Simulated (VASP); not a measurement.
# BaTiO3 (Amm2) in VASP: notebook

Runs on BaTiO3. Level: PBE. Tasks: single point.

Everything below comes from runs of VASP 6.6.1. Logs are shortened: lines on timing, memory, paths and dates and some standing lists are left out, and cuts for length are marked.

### Step 1. The cell of the first run

It takes space group Amm2 (No. 38, orthorhombic). The conventional cell has a = 4.019 Å, b = 5.684 Å, c = 5.684 Å, α = 90.00°, β = 90.00°, γ = 90.00°. Within 3.6 Å of Ba (site symmetry mm2) lie 12 O at 2.74 to 2.94 Å and 8 Ti at 3.48 Å. Ti (site symmetry mm2) has 6 O at 2.01 Å within 2.7 Å. Within 3.0 Å of O (site symmetry mm2) lie 2 Ti at 2.01 Å and 4 Ba at 2.74 to 2.94 Å and 8 O at 2.79 to 2.89 Å. O (site symmetry m) has 2 Ti at 2.01 Å and 8 O at 2.79 to 2.89 Å and 4 Ba at 2.84 Å within 2.9 Å.

### Step 2. Single point, PBE (atom 3 (O) moved +0.100 Å towards its neighbour atom 1 (Ba) at 2.842 Å)

INCAR

```
PREC = Accurate
ENCUT = 1340
EDIFF = 1E-6
ISMEAR = 0
SIGMA = 0.05
LREAL = False
LASPH = True
NELM = 120
ALGO = Normal
ISIF = 2
LWAVE = False
LCHARG = True
GGA = PE
LELF = True
LVHAR = True
NBANDS = 28
GGA_COMPAT = False
```

KPOINTS

```
Automatic mesh
0
Gamma
  8 8 8
```

POSCAR

```
BaTiO3
1.0
    4.0192501416      0.0000000000      0.0000000000
    0.0000000000      4.0192501416      0.0000000000
    0.0000000000      0.0000000000      4.0192501416
Ba Ti O
1 1 3
Direct
    0.5000000000      0.5000000000      0.5000000000
    0.0000000000      0.0000000000      0.0000000000
    0.5000000000     -0.0175930026     -0.0175930026
    0.0000000000      0.5000000000      0.0000000000
    0.0000000000      0.0000000000      0.5000000000
```

Potentials or basis: VASP PAW PBE potentials, release 64 (Ba_sv, Ti_sv, O_h).

The run is started by

```sh
$ cat potpaw_PBE.64/Ba_sv/POTCAR potpaw_PBE.64/Ti_sv/POTCAR potpaw_PBE.64/O_h/POTCAR > POTCAR
$ mpirun -np 1 vasp_std > vasp.out
```

OUTCAR:

```text
PREC = Accurate
   ENCUT = 1340
   EDIFF = 1E-6
   ISMEAR = 0
   LREAL = False
   LASPH = True
   NELM = 120
   ISIF = 2
   GGA = PE

 ion  position               nearest neighbor table
   1  0.500  0.500  0.500-   3 2.74   4 2.84   5 2.84   4 2.84   5 2.84   4 2.84   5 2.84   4 2.84
                             5 2.84   3 2.84   3 2.84   3 2.94   2 3.48   2 3.48   2 3.48   2 3.48
   2  0.000  0.000  0.000-   4 2.01   5 2.01   5 2.01   4 2.01   3 2.01   3 2.01   1 3.48   1 3.48
                             1 3.48   1 3.48   1 3.48   1 3.48   1 3.48   1 3.48
   3  0.500  0.982  0.982-   2 2.01   2 2.01   1 2.74   1 2.84   1 2.84   1 2.94
   4  0.000  0.500  0.000-   2 2.01   2 2.01   1 2.84   1 2.84   1 2.84   1 2.84
   5  0.000  0.000  0.500-   2 2.01   2 2.01   1 2.84   1 2.84   1 2.84   1 2.84

  LATTYP: Found a simple cubic cell.
 ALAT       =     4.0192501416

  Lattice vectors:

 A1 = (   4.0192501416,   0.0000000000,   0.0000000000)
 A2 = (   0.0000000000,   4.0192501416,   0.0000000000)
 A3 = (   0.0000000000,   0.0000000000,   4.0192501416)

Analysis of symmetry for initial positions (statically):
=====================================================================
 Subroutine PRICEL returns:
 Original cell was already a primitive cell.

 Routine SETGRP: Setting up the symmetry group for a
 simple cubic supercell.

 Subroutine GETGRP returns: Found  4 space group operations
 (whereof  4 operations were pure point group operations)
 out of a pool of 48 trial point group operations.

The static configuration has the point symmetry C_2v.

Analysis of symmetry for dynamics (positions and initial velocities):
=====================================================================
 Subroutine PRICEL returns:
 Original cell was already a primitive cell.

 Routine SETGRP: Setting up the symmetry group for a
 simple cubic supercell.

 Subroutine GETGRP returns: Found  4 space group operations
 (whereof  4 operations were pure point group operations)
 out of a pool of 48 trial point group operations.

The dynamic configuration has the point symmetry C_2v.

 Subroutine INISYM returns: Found  4 space group operations
 (whereof  4 operations are pure point group operations),
 and found     1 'primitive' translations

----------------------------------------------------------------------------------------

                                     Primitive cell

  volume of cell :      64.9285

  direct lattice vectors                    reciprocal lattice vectors
     4.019250142  0.000000000  0.000000000     0.248802629  0.000000000  0.000000000
     0.000000000  4.019250142  0.000000000     0.000000000  0.248802629  0.000000000
     0.000000000  0.000000000  4.019250142     0.000000000  0.000000000  0.248802629

  length of vectors
     4.019250142  4.019250142  4.019250142     0.248802629  0.248802629  0.248802629

  position of ions in fractional coordinates (direct lattice)
     0.500000000  0.500000000  0.500000000
     0.000000000  0.000000000  0.000000000
     0.500000000  0.982406997  0.982406997
     0.000000000  0.500000000  0.000000000
     0.000000000  0.000000000  0.500000000

  ion indices of the primitive-cell ions
   primitive index   ion index
                 1           1
                 2           2
                 3           3
                 4           4
                 5           5

----------------------------------------------------------------------------------------

 KPOINTS: Automatic mesh

Automatic generation of k-mesh.
 Grid dimensions read from file:
 generate k-points for:    8    8    8

 Generating k-lattice:

  Cartesian coordinates                     Fractional coordinates (reciprocal lattice)
     0.031100329  0.000000000  0.000000000     0.125000000  0.000000000  0.000000000
     0.000000000  0.031100329  0.000000000     0.000000000  0.125000000  0.000000000
     0.000000000  0.000000000  0.031100329     0.000000000  0.000000000  0.125000000

  Length of vectors
     0.031100329  0.031100329  0.031100329

  Shift w.r.t. Gamma in fractional coordinates (k-lattice)
     0.000000000  0.000000000  0.000000000

 Subroutine IBZKPT returns following result:
 ===========================================

 Found    105 irreducible k-points:

 Following reciprocal coordinates:
            Coordinates               Weight
  0.000000  0.000000  0.000000      1.000000
  0.125000  0.000000  0.000000      2.000000
  0.000000  0.125000  0.000000      4.000000
  0.250000  0.000000  0.000000      2.000000
  0.000000  0.250000  0.000000      4.000000
  0.375000  0.000000  0.000000      2.000000
[... 16 lines left out ...]
  0.125000  0.000000  0.500000      4.000000
  0.250000  0.250000  0.000000      8.000000
 [... further k-points ...]
   k-points           NKPTS =    105   k-points in BZ     NKDIM =    105   number of bands    NBANDS=     28
   number of dos      NEDOS =    301   number of ions     NIONS =      5
   total plane-waves  NPLWV = 110592
   dimension x,y,z NGX =    48 NGY =   48 NGZ =   48
   dimension x,y,z NGXF=    96 NGYF=   96 NGZF=   96
   ions per type =               1   1   3
   NGX,Y,Z   is equivalent  to a cutoff of  19.85, 19.85, 19.85 a.u.
   NGXF,Y,Z  is equivalent  to a cutoff of  39.71, 39.71, 39.71 a.u.
 SYSTEM =  unknown system
   PREC   = accura    normal or accurate (medium, high low for compatibility)
   ISTART =      0    job   : 0-new  1-cont  2-samecut
   ICHARG =      2    charge: 1-file 2-atom 10-const
   ISPIN  =      1    spin polarized calculation?
   LNONCOLLINEAR =      F non collinear calculations
   LSORBIT =      F    spin-orbit coupling
   LASPH  =      T    aspherical Exc in radial PAW
   ENCUT  = 1340.0 eV  98.49 Ry    9.92 a.u.  12.00 12.00 12.00*2*pi/ulx,y,z
   NELM   =    120;   NELMIN=  2; NELMDL= -5     # of ELM steps
   EDIFF  = 0.1E-05   stopping-criterion for ELM
   LREAL  =      F    real-space projection
   EDIFFG = 0.1E-04   stopping-criterion for IOM
   NSW    =      0    number of steps for IOM
   IBRION =     -1    ionic relax: 0-MD 1-quasi-New 2-CG
   NFREE  =      0    steps in history (QN), initial steepest desc. (CG)
   ISIF   =      2    stress and relaxation
   ISYM   =      2    0-nonsym 1-usesym 2-fastsym
   POTIM  = 0.5000    time-step for ionic-motion
   TEBEG  =    0.0;   TEEND  =   0.0 temperature during run
   PSTRESS=    0.0 pullay stress
   NELECT =      40.0000    total number of electrons
   NUPDOWN=      -1.0000    fix difference up-down
   EMIN   =  10.00;   EMAX   =-10.00  energy-range for DOS
   EFERMI =   0.00;   METHOD = LEGACY
   ISMEAR =     0;   SIGMA  =   0.05  broadening in eV -4-tet -1-fermi 0-gaus
   EFERMI_NEDOS =   21; number of points for ismear=-14 and -15
   IALGO  =     38    algorithm
   IMIX   =      4    mixing-type and parameters
     AMIX     =   0.40;   BMIX     =  1.00
     AMIX_MAG =   1.60;   BMIX_MAG =  1.00
  volume/ion in A,a.u.               =      12.99        87.63
  Fermi-wavevector in a.u.,A,eV,Ry     =   1.392996  2.632380 26.401250  1.940437
  Thomas-Fermi vector in A             =   2.516685
   LORBIT       =      0    0 simple, 1 ext, 2 COOP (PROOUT), +10 PAW based schemes
   GGA     = PE    functional components
   LHFCALC =     F    Hartree Fock is set to
   AEXX    =    0.0000 exact exchange contribution
   IVDW    =     0    specifies the selected vdW correction
   LEPSILON=     F    determine dielectric tensor
   LRPA    =     F    only Hartree local field effects (RPA)
 non-spin polarized calculation
 Gauss-broadening in eV      SIGMA  =   0.05
  energy-cutoff  :     1340.00
  volume of cell :       64.93
 maximum number of plane-waves:      7264
   NGX = 23   NGY = 23   NGZ = 23

 number of electron      39.9999999 magnetization

 Free energy of the ion-electron system (eV)
  ---------------------------------------------------
  ext. energy  EPLUGINS =         0.00000000
  ---------------------------------------------------
  free energy    TOTEN  =       -39.98106159 eV

  energy without entropy =      -39.98106159  energy(sigma->0) =      -39.98106159

 E-fermi :   4.3370     XC(G=0): -11.1974

 val. band max:        4.0961594261   @ k =   0.5000   0.5000   0.5000
 cond. band min:       5.8099034877   @ k =   0.0000   0.0000   0.0000
 fundamental gap:      1.7137440616
 Fermi energy:         4.3369908425

 k-point     1 :       0.0000    0.0000    0.0000
  band No.  band energies     occupation
      1     -52.6044      2.00000
      2     -28.8082      2.00000
      3     -28.8079      2.00000
      4     -28.8075      2.00000
      5     -20.7427      2.00000
      6     -12.7731      2.00000
[... 20 lines left out ...]
     27       9.1572      0.00000
     28      11.3277      0.00000

 k-point     2 :       0.1250    0.0000    0.0000
  band No.  band energies     occupation
      1     -52.6042      2.00000
      2     -28.8151      2.00000
      3     -28.8080      2.00000
      4     -28.8072      2.00000
      5     -20.7266      2.00000
      6     -12.7791      2.00000
[... 20 lines left out ...]
     27       9.4445      0.00000
     28      11.6990      0.00000

 k-point     3 :       0.0000    0.1250    0.0000
  band No.  band energies     occupation
      1     -52.6042      2.00000
      2     -28.8151      2.00000
      3     -28.8077      2.00000
      4     -28.8076      2.00000
      5     -20.7266      2.00000
      6     -12.7788      2.00000
[... 20 lines left out ...]
     27       9.4616      0.00000
     28      11.6991      0.00000

 k-point     4 :       0.2500    0.0000    0.0000
  band No.  band energies     occupation
      1     -52.6039      2.00000
      2     -28.8322      2.00000
      3     -28.8073      2.00000
      4     -28.8066      2.00000
      5     -20.6875      2.00000
      6     -12.8359      2.00000
[... 578 lines left out ...]
     27      11.9076      0.00000
     28      12.4779      0.00000

 k-point    23 :       0.1250    0.0000    0.5000
  band No.  band energies     occupation
      1     -52.6033      2.00000
      2     -28.8562      2.00000
      3     -28.8130      2.00000
      4     -28.8057      2.00000
      5     -20.6201      2.00000
      6     -12.9101      2.00000
[... 20 lines left out ...]
     27      11.9095      0.00000
     28      12.4779      0.00000

 k-point    24 :       0.2500    0.2500    0.0000
  band No.  band energies     occupation
      1     -52.6034      2.00000
      2     -28.8316      2.00000
      3     -28.8305      2.00000
      4     -28.8060      2.00000
      5     -20.6415      2.00000
      6     -12.7318      2.00000
[... 20 lines left out ...]
     27      11.3063      0.00000
     28      12.5726      0.00000

 [... further k-points ...]
[... 5 lines left out ...]
  --------------------------------------------------------------------------------------
  -------------------------------------------------------------------------------------
  Total        0.6058814      0.6691721      0.6691721      0.0000000      0.0311415      0.0000000
  in kB       14.9507540     16.5125183     16.5125183      0.0000000      0.7684496      0.0000000
  external PRESSURE =      15.9919302 kB  Pullay stress =       0.0000000 kB

 VOLUME and BASIS-vectors are now :
 -----------------------------------------------------------------------------
  energy-cutoff  :     1340.00
  volume of cell :       64.93
      direct lattice vectors                 reciprocal lattice vectors
     4.019250142  0.000000000  0.000000000     0.248802629  0.000000000  0.000000000
     0.000000000  4.019250142  0.000000000     0.000000000  0.248802629  0.000000000
     0.000000000  0.000000000  4.019250142     0.000000000  0.000000000  0.248802629

 POSITION                                       TOTAL-FORCE (eV/Angst)
 -----------------------------------------------------------------------------------
      2.00963      2.00963      2.00963         0.000000     -0.067139     -0.067139
      0.00000      0.00000      0.00000         0.000000     -0.049023     -0.049023
      2.00963      3.94854      3.94854         0.000000      0.393531      0.393531
      0.00000      2.00963      0.00000         0.000000     -0.319760      0.042391
      0.00000      0.00000      2.00963         0.000000      0.042391     -0.319760
 -----------------------------------------------------------------------------------
    total drift:                                0.000000      0.000080      0.000080

  FREE ENERGIE OF THE ION-ELECTRON SYSTEM (eV)
  ---------------------------------------------------
  free  energy   TOTEN  =       -39.9810615913 eV

  energy  without entropy=      -39.9810615913  energy(sigma->0) =      -39.98106159
```

Wall time 6.8 min (1 thread of Intel Xeon 6975P-C (Granite Rapids), shared host); peak memory 0.89 GiB.

Results:

- Free energy: -39.9811 eV
- Pressure: 1.6 GPa
- Largest force: 0.557 eV/Å
- Band gap on the k mesh: 1.71 eV (least direct gap 1.88 eV)

Forces on the atoms (eV/Å):
```
Ba   0.000 -0.067 -0.067
Ti   0.000 -0.049 -0.049
O    0.000  0.394  0.394
O    0.000 -0.320  0.042
O    0.000  0.042 -0.320
```

Levels at points of the mesh, in eV from the valence-band top:
| k point | band 17 | band 18 | band 19 | band 20 | band 21 | band 22 | band 23 | band 24 |
| --- | --- | --- | --- | --- | --- | --- | --- | --- |
| (0.00, 0.00, 0.00) | -1.08 | -0.20 | -0.18 | -0.17 | 1.71 | 1.72 | 1.79 | 3.81 |
| (0.50, 0.00, 0.00) | -1.79 | -1.67 | -0.72 | -0.72 | 1.87 | 3.36 | 3.40 | 3.82 |
| (0.00, 0.50, 0.00) | -1.83 | -1.82 | -0.72 | -0.72 | 1.90 | 3.41 | 3.43 | 3.83 |
| (0.50, 0.50, 0.00) | -1.73 | -0.89 | -0.89 | -0.09 | 3.40 | 3.42 | 3.81 | 4.64 |
| (0.00, 0.50, 0.50) | -1.65 | -0.89 | -0.88 | -0.10 | 3.42 | 3.44 | 3.83 | 4.65 |
| (0.50, 0.50, 0.50) | -2.39 | -0.02 | -0.01 | 0.00 | 4.04 | 4.06 | 4.07 | 6.61 |

Caveat: the cell differs from its parent crystal (atom 3 (O) moved +0.100 Å towards its neighbour atom 1 (Ba) at 2.842 Å); spin-orbit coupling is left out, which moves the levels of the heavy elements.

### Step 3. Single point, PBE (atom 3 (O) moved -0.120 Å towards its neighbour atom 1 (Ba) at 2.842 Å)

INCAR

```
  ALGO = Normal
  EDIFF = 1E-6
  ENCUT = 1340
  GGA = PE
  GGA_COMPAT = False
  ISIF = 2
  ISMEAR = 0
  LASPH = True
  LCHARG = False
  LREAL = False
  LWAVE = False
  NBANDS = 28
  NELM = 120
  PREC = Accurate
  SIGMA = 0.05
```

KPOINTS

```
k-points
0
Gamma
  8 8 8
```

Edit POSCAR of step 2 so:

```diff
@@ -10,3 +10,3 @@
     0.0000000000      0.0000000000      0.0000000000
-    0.5000000000     -0.0175930026     -0.0175930026
+    0.5000000000      0.0211116031      0.0211116031
     0.0000000000      0.5000000000      0.0000000000
```

Potentials or basis: VASP PAW PBE potentials, release 64 (Ba_sv, Ti_sv, O_h).

The run is started by

```sh
$ cat potpaw_PBE.64/Ba_sv/POTCAR potpaw_PBE.64/Ti_sv/POTCAR potpaw_PBE.64/O_h/POTCAR > POTCAR
$ mpirun -np 1 vasp_std > vasp.out
```

Wall time 8.2 min (1 thread of Intel Xeon Platinum 8559C (Emerald Rapids), shared host); peak memory 0.88 GiB.

The run converged. Its results:

```yaml
Free_energy: -39.9688 eV
Pressure: 1.6 GPa
Largest_force: 0.672 eV/Å
Band_gap_on_the_k_mesh: 1.71 eV (least direct gap 1.88 eV)
```

Forces on the atoms (eV/Å):
```
Ba   0.000  0.083  0.083
Ti   0.000  0.060  0.060
O    0.000 -0.475 -0.475
O    0.000  0.383 -0.051
O    0.000 -0.051  0.383
```

Stress tensor (GPa, compression positive):
```
1.46 0.00 0.00
0.00 1.68 0.11
0.00 0.11 1.68
```

Levels at points of the mesh, in eV from the valence-band top:
```csv
k point,band 18,band 19,band 20,band 21,band 22,band 23
"(0.00, 0.00, 0.00)",-0.22,-0.19,-0.17,1.71,1.72,1.82
"(0.50, 0.00, 0.00)",-1.64,-0.72,-0.72,1.86,3.33,3.38
"(0.00, 0.50, 0.00)",-1.82,-0.73,-0.72,1.91,3.41,3.43
"(0.50, 0.50, 0.00)",-0.89,-0.89,-0.09,3.38,3.42,3.80
"(0.00, 0.50, 0.50)",-0.89,-0.88,-0.10,3.42,3.44,3.83
"(0.50, 0.50, 0.50)",-0.03,-0.01,0.00,4.02,4.05,4.07
```

Caveat: the cell differs from its parent crystal (atom 3 (O) moved -0.120 Å towards its neighbour atom 1 (Ba) at 2.842 Å); spin-orbit coupling is left out, which moves the levels of the heavy elements. A k mesh can miss the band edges.
